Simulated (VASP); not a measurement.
A run of VASP 6.6.1:

The input INCAR:

```
SYSTEM = TlMoS2
PREC = Accurate ; ENCUT = 520
EDIFF = 1E-6 ; ISMEAR = 0
SIGMA = 0.05 ; LREAL = .False.
LASPH = .True. ; NELM = 150
ALGO = Normal ; ISIF = 2
LWAVE = .False. ; LCHARG = .False.
ISPIN = 2 ; MAGMOM = 0 3 0 0
LORBIT = 11 ; LMAXMIX = 4
LDAU = .True. ; LDAUTYPE = 2
LDAUL = -1 2 -1 ; LDAUU = 0 8 0
LDAUJ = 0 0 0 ; LDAUPRINT = 1
GGA = PE ; NBANDS = 32
```

File KPOINTS:

```
regular mesh
0
Gamma
  6 6 6
  0 0 0
```

The input POSCAR:

```
TlMoS2
1.0
    1.9371054200      1.1183883400      7.0324318700
   -1.9371054200      1.1183883400      7.0324318700
    0.0000000000     -2.2367766700      7.0324318700
Tl Mo S
1 1 2
Direct
    0.5000000000      0.5000000000      0.5000000000
    0.0000000000      0.0000000000      0.0000000000
    0.2667000000      0.2667000000      0.2667000000
    0.7333000000      0.7333000000      0.7333000000
```

Potentials or basis: VASP PAW PBE potentials, release 64 (Tl_d, Mo_sv, S).

Run with:

```console
$ cat potpaw_PBE.64/Tl_d/POTCAR potpaw_PBE.64/Mo_sv/POTCAR potpaw_PBE.64/S/POTCAR > POTCAR
$ mpirun -np 1 vasp_std > vasp.out
```

Hardware: 1 thread of Oxide Virtual Turin-like Processor, on a shared host.

How long does it take, and how much memory?

It took 13 min on 1 thread of Oxide Virtual Turin-like Processor, with other jobs on the host, peak memory 0.58 GiB. Counts: scf iterations 19, k points 32.
